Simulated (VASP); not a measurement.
# Ge2Sb2O (I4/mmm) in VASP: further runs

The runs below take Ge2Sb2O through single point, with PBE.

Program: VASP 6.6.1. These are calculated values, not measurements. Logs are shortened: lines on timing, memory, paths and dates and some standing lists are left out, and cuts for length are marked.

## (1) The cell of the first run

Symmetry: I4/mmm, No. 139, tetragonal system. The conventional cell has a = 4.007 Å, b = 4.007 Å, c = 11.614 Å, α = 90.00°, β = 90.00°, γ = 90.00°. Ge (site symmetry 4mm) has 4 Sb at 2.32 Å within 3.1 Å. Within 3.1 Å of Sb (site symmetry -4m2) lie 4 Ge at 2.32 Å and 4 Sb at 2.83 Å. O (site symmetry 4/mmm) has 10 Ge at 3.32 to 4.07 Å and 8 Sb at 3.53 Å and 4 O at 4.01 Å within 4.4 Å.

The cell was generated, and may not be a known phase.

## (2) Single point, PBE

Contents of INCAR:

```
SYSTEM = Ge2Sb2O
PREC = Accurate ; ENCUT = 520
EDIFF = 1E-7 ; ISMEAR = 0
SIGMA = 0.1 ; LREAL = .FALSE.
LASPH = .TRUE. ; NELM = 60
ALGO = Normal ; ISIF = 2
LWAVE = .FALSE. ; LCHARG = .FALSE.
GGA = PE ; NBANDS = 30
```

Contents of KPOINTS:

```
regular mesh
0
G
  6 6 6
  0 0 0
```

Contents of POSCAR:

```
Ge2Sb2O
1.0
   -2.0036222400      2.0036222400      5.8068151600
    2.0036222400     -2.0036222400      5.8068151600
    2.0036222400      2.0036222400     -5.8068151600
Ge Sb O
2 2 1
Direct
    0.3503491000      0.3503491000      0.0000000000
    0.6496509000      0.6496509000      0.0000000000
    0.7500000000      0.2500000000      0.5000000000
    0.2500000000      0.7500000000      0.5000000000
    0.0000000000      0.0000000000      0.0000000000
```

Potentials or basis: VASP PAW PBE potentials, release 64 (Ge_d, Sb, O).

Run with:

```
> cat potpaw_PBE.64/Ge_d/POTCAR potpaw_PBE.64/Sb/POTCAR potpaw_PBE.64/O/POTCAR > POTCAR
> mpirun -np 1 vasp_std > vasp.out
```

OUTCAR:

```text
SYSTEM = Ge2Sb2O
   PREC = Accurate
   ENCUT = 520
   EDIFF = 1E-7
   ISMEAR = 0
   LREAL = .FALSE.
   LASPH = .TRUE.
   NELM = 60
   ISIF = 2
   GGA = PE

 ion  position               nearest neighbor table
   1  0.350  0.350  0.000-   3 2.32   4 2.32   4 2.32   3 2.32
   2  0.650  0.650  0.000-   4 2.32   3 2.32   3 2.32   4 2.32
   3  0.750  0.250  0.500-   1 2.32   2 2.32   1 2.32   2 2.32   4 2.83   4 2.83   4 2.83   4 2.83

   4  0.250  0.750  0.500-   1 2.32   2 2.32   1 2.32   2 2.32   3 2.83   3 2.83   3 2.83   3 2.83

   5  0.000  0.000  0.000-

  LATTYP: Found a body centered tetragonal cell.
 ALAT       =     4.0072444800
 C/A-ratio  =     2.8981586669

  Lattice vectors:

 A1 = (  -2.0036222400,   2.0036222400,   5.8068151600)
 A2 = (   2.0036222400,  -2.0036222400,   5.8068151600)
 A3 = (   2.0036222400,   2.0036222400,  -5.8068151600)

Analysis of symmetry for initial positions (statically):
=====================================================================
 Subroutine PRICEL returns:
 Original cell was already a primitive cell.

 Routine SETGRP: Setting up the symmetry group for a
 body centered tetragonal supercell.

 Subroutine GETGRP returns: Found 16 space group operations
 (whereof 16 operations were pure point group operations)
 out of a pool of 16 trial point group operations.

The static configuration has the point symmetry D_4h.

Analysis of symmetry for dynamics (positions and initial velocities):
=====================================================================
 Subroutine PRICEL returns:
 Original cell was already a primitive cell.

 Routine SETGRP: Setting up the symmetry group for a
 body centered tetragonal supercell.

 Subroutine GETGRP returns: Found 16 space group operations
 (whereof 16 operations were pure point group operations)
 out of a pool of 16 trial point group operations.

The dynamic configuration has the point symmetry D_4h.

 Subroutine INISYM returns: Found 16 space group operations
 (whereof 16 operations are pure point group operations),
 and found     1 'primitive' translations

----------------------------------------------------------------------------------------

                                     Primitive cell

  volume of cell :      93.2459

  direct lattice vectors                    reciprocal lattice vectors
    -2.003622240  2.003622240  5.806815160     0.000000000  0.249548039  0.086105720
     2.003622240 -2.003622240  5.806815160     0.249548039  0.000000000  0.086105720
     2.003622240  2.003622240 -5.806815160     0.249548039  0.249548039  0.000000000

  length of vectors
     6.461277464  6.461277464  6.461277464     0.263985641  0.263985641  0.352914221

  position of ions in fractional coordinates (direct lattice)
     0.350349100  0.350349100  0.000000000
     0.649650900  0.649650900  0.000000000
     0.750000000  0.250000000  0.500000000
     0.250000000  0.750000000  0.500000000
     0.000000000  0.000000000  0.000000000

  ion indices of the primitive-cell ions
   primitive index   ion index
                 1           1
                 2           2
                 3           3
                 4           4
                 5           5

----------------------------------------------------------------------------------------

 KPOINTS: regular mesh

Automatic generation of k-mesh.
 Grid dimensions read from file:
 generate k-points for:    6    6    6

 Generating k-lattice:

  Cartesian coordinates                     Fractional coordinates (reciprocal lattice)
     0.000000000  0.041591340  0.014350953     0.166666667  0.000000000  0.000000000
     0.041591340  0.000000000  0.014350953     0.000000000  0.166666667  0.000000000
     0.041591340  0.041591340  0.000000000     0.000000000  0.000000000  0.166666667

  Length of vectors
     0.043997607  0.043997607  0.058819037

  Shift w.r.t. Gamma in fractional coordinates (k-lattice)
     0.000000000  0.000000000  0.000000000

 Subroutine IBZKPT returns following result:
 ===========================================

 Found     30 irreducible k-points:

 Following reciprocal coordinates:
            Coordinates               Weight
  0.000000  0.000000  0.000000      1.000000
  0.166667  0.000000 -0.000000      8.000000
  0.333333  0.000000  0.000000      8.000000
  0.500000  0.000000  0.000000      4.000000
  0.166667  0.166667 -0.000000      8.000000
  0.333333  0.166667  0.000000     16.000000
[... 16 lines left out ...]
 -0.333333 -0.333333  0.166667      8.000000
 -0.166667 -0.333333  0.166667      8.000000
 [... further k-points ...]
   k-points           NKPTS =     30   k-points in BZ     NKDIM =     30   number of bands    NBANDS=     30
   number of dos      NEDOS =    301   number of ions     NIONS =      5
   total plane-waves  NPLWV = 110592
   dimension x,y,z NGX =    48 NGY =   48 NGZ =   48
   dimension x,y,z NGXF=    96 NGYF=   96 NGZF=   96
   ions per type =               2   2   1
   NGX,Y,Z   is equivalent  to a cutoff of  12.35, 12.35, 12.35 a.u.
   NGXF,Y,Z  is equivalent  to a cutoff of  24.70, 24.70, 24.70 a.u.
 SYSTEM =  Ge2Sb2O
   PREC   = accura    normal or accurate (medium, high low for compatibility)
   ISTART =      0    job   : 0-new  1-cont  2-samecut
   ICHARG =      2    charge: 1-file 2-atom 10-const
   ISPIN  =      1    spin polarized calculation?
   LNONCOLLINEAR =      F non collinear calculations
   LSORBIT =      F    spin-orbit coupling
   LASPH  =      T    aspherical Exc in radial PAW
   ENCUT  =  520.0 eV  38.22 Ry    6.18 a.u.  12.01 12.01 12.01*2*pi/ulx,y,z
   NELM   =     60;   NELMIN=  2; NELMDL= -5     # of ELM steps
   EDIFF  = 0.1E-06   stopping-criterion for ELM
   LREAL  =      F    real-space projection
   EDIFFG = 0.1E-05   stopping-criterion for IOM
   NSW    =      0    number of steps for IOM
   IBRION =     -1    ionic relax: 0-MD 1-quasi-New 2-CG
   NFREE  =      0    steps in history (QN), initial steepest desc. (CG)
   ISIF   =      2    stress and relaxation
   ISYM   =      2    0-nonsym 1-usesym 2-fastsym
   POTIM  = 0.5000    time-step for ionic-motion
   TEBEG  =    0.0;   TEEND  =   0.0 temperature during run
   PSTRESS=    0.0 pullay stress
   NELECT =      44.0000    total number of electrons
   NUPDOWN=      -1.0000    fix difference up-down
   EMIN   =  10.00;   EMAX   =-10.00  energy-range for DOS
   EFERMI =   0.00;   METHOD = LEGACY
   ISMEAR =     0;   SIGMA  =   0.10  broadening in eV -4-tet -1-fermi 0-gaus
   EFERMI_NEDOS =   21; number of points for ismear=-14 and -15
   IALGO  =     38    algorithm
   IMIX   =      4    mixing-type and parameters
     AMIX     =   0.40;   BMIX     =  1.00
     AMIX_MAG =   1.60;   BMIX_MAG =  1.00
  volume/ion in A,a.u.               =      18.65       125.85
  Fermi-wavevector in a.u.,A,eV,Ry     =   1.274527  2.408507 22.101576  1.624420
  Thomas-Fermi vector in A             =   2.407290
   LORBIT       =      0    0 simple, 1 ext, 2 COOP (PROOUT), +10 PAW based schemes
   GGA     = PE    functional components
   LHFCALC =     F    Hartree Fock is set to
   AEXX    =    0.0000 exact exchange contribution
   IVDW    =     0    specifies the selected vdW correction
   LEPSILON=     F    determine dielectric tensor
   LRPA    =     F    only Hartree local field effects (RPA)
 non-spin polarized calculation
 Gauss-broadening in eV      SIGMA  =   0.10
  energy-cutoff  :      520.00
  volume of cell :       93.25
 maximum number of plane-waves:      2558
   NGX = 23   NGY = 23   NGZ = 23

 number of electron      43.9999999 magnetization

 Free energy of the ion-electron system (eV)
  ---------------------------------------------------
  ext. energy  EPLUGINS =         0.00000000
  ---------------------------------------------------
  free energy    TOTEN  =        -9.45804286 eV

  energy without entropy =       -9.44295660  energy(sigma->0) =       -9.45049973

 E-fermi :   7.3060     XC(G=0): -10.4979

 val. band max:        7.2693836379   @ k =   0.0000   0.0000   0.0000
 cond. band min:       7.3158053238   @ k =  -0.3333   0.1667  -0.0000
 fundamental gap:      0.0464216859
 Fermi energy:         7.3060283210

 k-point     1 :       0.0000    0.0000    0.0000
  band No.  band energies     occupation
      1     -17.8138      2.00000
      2     -17.7707      2.00000
      3     -17.7581      2.00000
      4     -17.7581      2.00000
      5     -17.7307      2.00000
      6     -17.7307      2.00000
[... 22 lines left out ...]
     29      13.1874      0.00000
     30      14.1241      0.00000

 k-point     2 :       0.1667    0.0000   -0.0000
  band No.  band energies     occupation
      1     -17.8103      2.00000
      2     -17.7698      2.00000
      3     -17.7566      2.00000
      4     -17.7553      2.00000
      5     -17.7351      2.00000
      6     -17.7328      2.00000
[... 22 lines left out ...]
     29      13.6147      0.00000
     30      14.1183      0.00000

 k-point     3 :       0.3333    0.0000    0.0000
  band No.  band energies     occupation
      1     -17.8003      2.00000
      2     -17.7732      2.00000
      3     -17.7523      2.00000
      4     -17.7497      2.00000
      5     -17.7415      2.00000
      6     -17.7384      2.00000
[... 22 lines left out ...]
     29      14.0844      0.00000
     30      14.4386      0.00000

 k-point     4 :       0.5000    0.0000    0.0000
  band No.  band energies     occupation
      1     -17.7860      2.00000
      2     -17.7857      2.00000
      3     -17.7467      2.00000
      4     -17.7457      2.00000
      5     -17.7447      2.00000
      6     -17.7440      2.00000
[... 616 lines left out ...]
     29      13.5557      0.00000
     30      14.9280      0.00000

 k-point    23 :      -0.3333   -0.3333    0.1667
  band No.  band energies     occupation
      1     -17.8075      2.00000
      2     -17.7677      2.00000
      3     -17.7582      2.00000
      4     -17.7524      2.00000
      5     -17.7442      2.00000
      6     -17.7258      2.00000
[... 22 lines left out ...]
     29      13.1632      0.00000
     30      13.6085      0.00000

 k-point    24 :      -0.1667   -0.3333    0.1667
  band No.  band energies     occupation
      1     -17.8105      2.00000
      2     -17.7697      2.00000
      3     -17.7576      2.00000
      4     -17.7563      2.00000
      5     -17.7340      2.00000
      6     -17.7318      2.00000
[... 22 lines left out ...]
     29      13.3329      0.00000
     30      13.4639      0.00000

 [... further k-points ...]

------------------------ aborting loop because EDIFF is reached ----------------------------------------

  FORCE on cell =-STRESS in cart. coord.  units (eV):
  Direction    XX          YY          ZZ          XY          YZ          ZX
  --------------------------------------------------------------------------------------
  -------------------------------------------------------------------------------------
  Total       46.0791788     46.0791788     17.5422361      0.0000000      0.0000000      0.0000000
  in kB      791.7455520    791.7455520    301.4156881      0.0000000      0.0000000      0.0000000
  external PRESSURE =     628.3022640 kB  Pullay stress =       0.0000000 kB

 VOLUME and BASIS-vectors are now :
 -----------------------------------------------------------------------------
  energy-cutoff  :      520.00
  volume of cell :       93.25
      direct lattice vectors                 reciprocal lattice vectors
    -2.003622240  2.003622240  5.806815160     0.000000000  0.249548039  0.086105720
     2.003622240 -2.003622240  5.806815160     0.249548039  0.000000000  0.086105720
     2.003622240  2.003622240 -5.806815160     0.249548039  0.249548039  0.000000000

 POSITION                                       TOTAL-FORCE (eV/Angst)
 -----------------------------------------------------------------------------------
      0.00000      0.00000      4.06882        -0.000000     -0.000000     10.633903
      0.00000      0.00000      7.54481         0.000000      0.000000    -10.633903
      0.00000      2.00362      2.90341         0.000000      0.000000      0.000000
      2.00362      0.00000      2.90341         0.000000      0.000000     -0.000000
      0.00000      0.00000      0.00000         0.000000      0.000000     -0.000000
 -----------------------------------------------------------------------------------
    total drift:                               -0.000000      0.000000     -0.000000

  FREE ENERGIE OF THE ION-ELECTRON SYSTEM (eV)
  ---------------------------------------------------
  free  energy   TOTEN  =        -9.4580428650 eV

  energy  without entropy=       -9.4429565955  energy(sigma->0) =       -9.45049973
```

Run time: 2.6 min. Hardware: 1 thread of Intel Xeon Platinum 8259CL at 2.50GHz (Skylake/Cascade Lake), shared host; peak memory 0.37 GiB.

Results:

- Free energy: -9.4580 eV
- Pressure: 62.8 GPa
- Largest force: 10.634 eV/Å
- Band gap on the k mesh: zero (bands 22 and 23 overlap by 0.34 eV)

Forces in eV/Å, atoms in the order of the input:
```
Ge    0.000   0.000  10.634
Ge    0.000   0.000 -10.634
Sb    0.000   0.000   0.000
Sb    0.000   0.000   0.000
O     0.000   0.000   0.000
```

Stress tensor (GPa, compression positive):
```
79.17  0.00  0.00
 0.00 79.17  0.00
 0.00  0.00 30.14
```

Levels at points of the mesh, in eV from the Fermi level:
| k point | band 19 | band 20 | band 21 | band 22 | band 23 | band 24 | band 25 | band 26 |
| --- | --- | --- | --- | --- | --- | --- | --- | --- |
| (0.00, 0.00, 0.00) | -1.43 | -1.43 | -0.04 | -0.04 | 0.41 | 0.49 | 3.20 | 3.57 |
| (0.50, 0.00, 0.00) | -2.24 | -1.79 | -0.28 | 0.04 | 0.14 | 0.33 | 3.76 | 4.22 |
| (0.50, 0.50, 0.00) | -2.83 | -0.91 | -0.49 | -0.26 | 2.99 | 5.01 | 5.10 | 5.51 |
| (0.50, 0.50, 0.50) | -1.00 | -1.00 | -0.68 | -0.30 | -0.30 | 0.56 | 0.66 | 4.29 |

Caveat: the stress differs along the axes, from 30 to 79 GPa; semilocal functionals underestimate gaps, and a narrow one can read as zero; spin-orbit coupling is left out, which moves the levels of the heavy elements; forces of over 1 eV/Å act on the atoms, so gaps and moduli don't describe the material at rest.

## (3) Single point, PBE

This run uses another cell than the first one, of 24.03 Å³/atom.

Contents of INCAR:

```
SYSTEM = Ge2Sb2O
PREC     = Accurate       ! precision mode
ENCUT    = 520            ! plane-wave cutoff, eV
EDIFF    = 1E-6           ! SCF threshold, eV
ISMEAR   = 0              ! smearing method
SIGMA    = 0.1            ! smearing width, eV
LREAL    = .FALSE.        ! projectors in reciprocal space
LASPH    = .TRUE.         ! aspherical terms in the spheres
NELM     = 60             ! most SCF steps
ALGO     = Normal         ! electronic algorithm
ISIF     = 2              ! what is computed and relaxed
LWAVE    = .FALSE.        ! write WAVECAR
LCHARG   = .TRUE.         ! write CHGCAR
GGA      = PE             ! functional
LELF     = .TRUE.         ! ELF
LVHAR    = .TRUE.       
NBANDS   = 30             ! bands
```

Contents of KPOINTS:

```
Automatic mesh
0
G
  6 6 6
  0 0 0
```

Contents of POSCAR:

```
Ge2Sb2O
1.0
   -2.0505507138      2.0505507138      7.1445528815
    2.0505507138     -2.0505507138      7.1445528815
    2.0505507138      2.0505507138     -7.1445528815
Ge Sb O
2 2 1
Direct
    0.4111241159      0.4111241159      0.0000000000
    0.5888758841      0.5888758841      0.0000000000
    0.7500000000      0.2500000000      0.5000000000
    0.2500000000      0.7500000000      0.5000000000
    0.0000000000      0.0000000000      0.0000000000
```

Potentials or basis: VASP PAW PBE potentials, release 64 (Ge_d, Sb, O).

Run with:

```
> cat potpaw_PBE.64/Ge_d/POTCAR potpaw_PBE.64/Sb/POTCAR potpaw_PBE.64/O/POTCAR > POTCAR
> mpirun -np 1 vasp_std > vasp.out
```

Wall time 5.1 min (1 thread of Intel Xeon Platinum 8259CL at 2.50GHz (Skylake/Cascade Lake), shared host); peak memory 0.52 GiB.

The run converged. Its results:

```
Free energy            : -19.3388 eV
Pressure               : 0.0 GPa
Largest force          : 0.009 eV/Å
Band gap on the k mesh : zero (bands 22 and 23 overlap by 1.38 eV)
```

Forces in eV/Å, atoms in the order of the input:
```
Ge   0.000  0.000  0.009
Ge   0.000  0.000 -0.009
Sb   0.000  0.000  0.000
Sb   0.000  0.000  0.000
O    0.000  0.000  0.000
```

Stress tensor (GPa, compression positive):
```
-0.19  0.00  0.00
 0.00 -0.19  0.00
 0.00  0.00  0.28
```

Levels at points of the mesh, in eV from the Fermi level:
| k point | band 20 | band 21 | band 22 | band 23 | band 24 | band 25 |
| --- | --- | --- | --- | --- | --- | --- |
| (0.00, 0.00, 0.00) | -0.90 | -0.67 | -0.26 | 1.33 | 1.33 | 1.34 |
| (0.50, 0.00, 0.00) | -1.22 | -0.73 | -0.55 | 0.18 | 0.24 | 1.37 |
| (0.50, 0.50, 0.00) | -2.35 | -0.79 | -0.78 | -0.46 | 1.42 | 1.65 |
| (0.50, 0.50, 0.50) | -1.13 | -0.61 | 0.91 | 1.43 | 1.57 | 1.57 |

Caveat: spin-orbit coupling is left out, which moves the levels of the heavy elements.

The gap in the log of VASP goes by the Fermi energy; the results here count the filled bands.